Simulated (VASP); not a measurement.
Set up this calculation in VASP 6.6.1, as the native input.

| Item | Value |
| --- | --- |
| Task | single point |
| Functional | LDA |
| Potentials or basis | VASP PAW LDA potentials, release 64 (C) |
| Cutoff | 520 eV |
| k mesh | 12 × 12 × 12 |
| Occupations | gaussian, width 0.05 eV |
| Spin | no spin polarisation |
| Dipole correction | no |
| Further INCAR settings | ALGO = Normal; EDIFF = 1e-06; NBANDS = 11 |

The structure of C lies in POSCAR:

```
C
1.0
    1.2225127314      0.7058180546      3.3059979340
   -1.2225127314      0.7058180546      3.3059979340
    0.0000000000     -1.4116361091      3.3059979340
C
2
Direct
    0.2186565335      0.3410333820     -0.0721912363
    0.7813434665      0.6589666180      1.0721912363
```

This cell differs from its parent crystal: atoms moved at random.

One way to write it, as run:

INCAR

```
SYSTEM = C
ALGO = Normal ; EDIFF = 1E-6
ENCUT = 520 ; GGA = CA
ISIF = 2 ; ISMEAR = 0
LASPH = .True. ; LCHARG = .False.
LREAL = .False. ; LWAVE = .False.
NBANDS = 11 ; NELM = 100
PREC = Accurate ; SIGMA = 0.05
```

KPOINTS

```
k-points
0
Gamma
  12 12 12
  0 0 0
```

Potentials or basis: VASP PAW LDA potentials, release 64 (C).

The run is started by

```bash
$ cat potpaw_LDA.64/C/POTCAR > POTCAR
$ mpirun -np 1 vasp_std > vasp.out
```

Results of the run:

The pressure is 160.9 GPa and the largest force is 57.022 eV/Å.

Caveat: the cell differs from its parent crystal (atoms moved at random); atoms lie so close that the PAW spheres overlap strongly, which falsifies energies and pressures; the stress differs along the axes, from 2 to 389 GPa; forces of over 1 eV/Å act on the atoms, so gaps and moduli don't describe the material at rest.

It took 98 s on 1 thread of Intel(R) Xeon(R) 6975P-C (Granite Rapids), on a shared host, peak memory 0.23 GiB.
